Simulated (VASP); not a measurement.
Runs of VASP 6.6.1 on Ti. The structure is that of space group I4/mmm (No. 139), or close to it. The cells are those of the table. 

```csv
cell,further INCAR settings,gap on the mesh (eV),pressure (GPa)
"a = 3.011, b = 3.011, c = 3.111 Å, angles 58.9, 58.9, 62.2°, 1 atom",ALGO = Fast; EDIFF = 1e-07; NBANDS = 12,none,(a)
"a = 2.976, b = 2.976, c = 3.043 Å, angles 59.3, 59.3, 61.5°, 1 atom",ALGO = Fast; EDIFF = 1e-06; NBANDS = 12,none,-8.3
"a = 3.011, b = 2.808, c = 2.915 Å, angles 63.5, 56.5, 60.0°, 1 atom",ALGO = Fast; EDIFF = 1e-07; NBANDS = 12,none,(b)
"a = 2.976, b = 2.808, c = 2.879 Å, angles 63.1, 57.3, 59.6°, 1 atom",ALGO = Fast; EDIFF = 1e-07; NBANDS = 12,none,2.7
"a = 2.941, b = 2.840, c = 2.875 Å, angles 61.9, 58.4, 59.6°, 1 atom",ALGO = Fast; EDIFF = 1e-07; NBANDS = 12,none,2.5
"a = 2.941, b = 2.808, c = 2.843 Å, angles 62.7, 58.0, 59.2°, 1 atom",ALGO = Fast; EDIFF = 1e-06; NBANDS = 12,none,5.5
"a = 2.976, b = 2.840, c = 2.911 Å, angles 62.3, 57.7, 60.0°, 1 atom",ALGO = Fast; EDIFF = 1e-07; NBANDS = 12,none,0.0
```

Alike in all rows: task single point; level PBE; potentials or basis VASP PAW PBE potentials, release 64 (Ti_sv); no spin polarisation; k mesh 18 × 18 × 18; cutoff (eV) 520; smearing gaussian 0.15 eV.

Problem. Estimate the missing entries.

Solution. (a) -11.5; (b) 0.2.

Caveats: the cell stands under tension (at least some runs); the cell stands under pressure (at least some runs).

A gap of «none» marks levels without a gap at the run's occupations.

Cost: 7 timed runs behind this (PBE single point) needed 74 s to 3.4 min of wall time each (median 3 min), on one MPI rank of Intel Xeon Platinum 8488C (Sapphire Rapids). Launch command: `mpirun -np 1 vasp_std > vasp.out`. The hosts were shared, so the times are rough.
